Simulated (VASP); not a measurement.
Here is a VASP 6.6.1 calculation.

The input INCAR:

```
PREC     = Accurate       # precision mode
ENCUT    = 600            # plane-wave cutoff, eV
EDIFF    = 1E-6           # SCF threshold, eV
ISMEAR   = 0              # smearing method
SIGMA    = 0.1            # smearing width, eV
LREAL    = F              # projectors in reciprocal space
LASPH    = T              # aspherical terms in the spheres
NELM     = 100            # most SCF steps
ALGO     = Normal         # electronic algorithm
ISIF     = 3              # what is computed and relaxed
LWAVE    = F              # write WAVECAR
LCHARG   = F              # write CHGCAR
GGA      = PE             # functional
IBRION   = 2              # ionic algorithm
NSW      = 90             # ionic steps
EDIFFG   = -0.04          # ionic threshold
```

File KPOINTS:

```
regular mesh
0
Gamma
  9 9 8
```

The input POSCAR:

```
Cr
1.0
    2.5424558388      0.0000000000      0.0000000000
   -1.2712279194      2.2018313444      0.0000000000
    0.0000000000      0.0000000000      2.3756071744
Cr
1
Direct
    0.0000000000      0.0000000000      0.0000000000
```

Potentials or basis: VASP PAW PBE potentials, release 64 (Cr_pv).

Launch:

```console
$ cat potpaw_PBE.64/Cr_pv/POTCAR > POTCAR
$ mpirun -np 1 vasp_std > vasp.out
```

(1) Predict the relaxed cell.

(2) Predict the space group after relaxing (to 0.1 Å).

(3) Predict the relaxed volume.

Results:

(1) a = 2.495 Å, b = 2.495 Å, c = 2.288 Å, α = 90.00°, β = 90.00°, γ = 120.00°.

(2) P6/mmm (No. 191).

(3) 12.33 Å³/atom.

Caveat: the run has no spin polarisation.

Timing: the PBE cell relaxation behind this took 25 s (wall time) on one MPI rank of Intel Xeon Platinum 8488C (Sapphire Rapids). The host was shared with other jobs.
